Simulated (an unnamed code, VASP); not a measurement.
**One calculation of Al2GaN3, two programs**

```
Al Ga N
1.0
     5.46853    0.00000    0.00000
    -2.73426    4.73588    0.00000
     0.00000    0.00000    5.10316
Al Ga N
4 2 6
Direct
  0.66880 0.00000 0.99726
  0.33120 0.33120 0.99726
  0.00000 0.66880 0.99726
  0.00000 0.00000 0.49864
  0.66667 0.33333 0.49852
  0.33333 0.66667 0.49852
  0.67553 0.00000 0.37155
  0.32447 0.32447 0.37155
  0.00000 0.67553 0.37155
  0.00000 0.00000 0.87386
  0.66667 0.33333 0.88702
  0.33333 0.66667 0.88702
```

Alike in both runs: functional PBE; k mesh 6 × 6 × 6; occupations gaussian, width 0.02 eV; no spin polarisation.

The unnamed code relaxed the structure, and its values are those at the end. VASP's run is a single point on that final structure, the one shown.

```csv
,VASP,unnamed code
version,VASP 6.6.1,unnamed code
potentials or method,"VASP PAW PBE potentials, release 64 (Al, Ga_d, N)","scalar-relativistic, plane waves, PAW"
plane-wave cutoff (eV),600,420
valence electrons in the cell,68,68
```

```csv
,VASP,unnamed code,unnamed code less VASP
gap on the k mesh at the Fermi level (eV),3.21,3.20,-0.008
least direct gap on the mesh (eV),3.21,3.20,-0.008
pressure (GPa),-0.3,0.0,+0.29
rms of the force components (eV/Å),0.008,0.001,-0.0072
```

Run times:

|  | unnamed code | VASP |
| --- | --- | --- |
| wall time | 8.2 s | not given |
| run on | 4 threads | 1 core |
| processor | Intel Xeon 6975P-C (Granite Rapids) | virtual AMD Turin |
| launch command | `dft run input.yaml --threads 4 --pin off --max-ram 8192MiB --backend cpu --events-out ev --progress --plain --runs-dir out` | `mpirun -np 1 vasp_std > vasp.out` |

Each run was timed once on a shared host, so it is rough. The unnamed code's time covers its whole relaxation, of 2 steps. The unnamed code was a development build. These times show the scale of the cost.
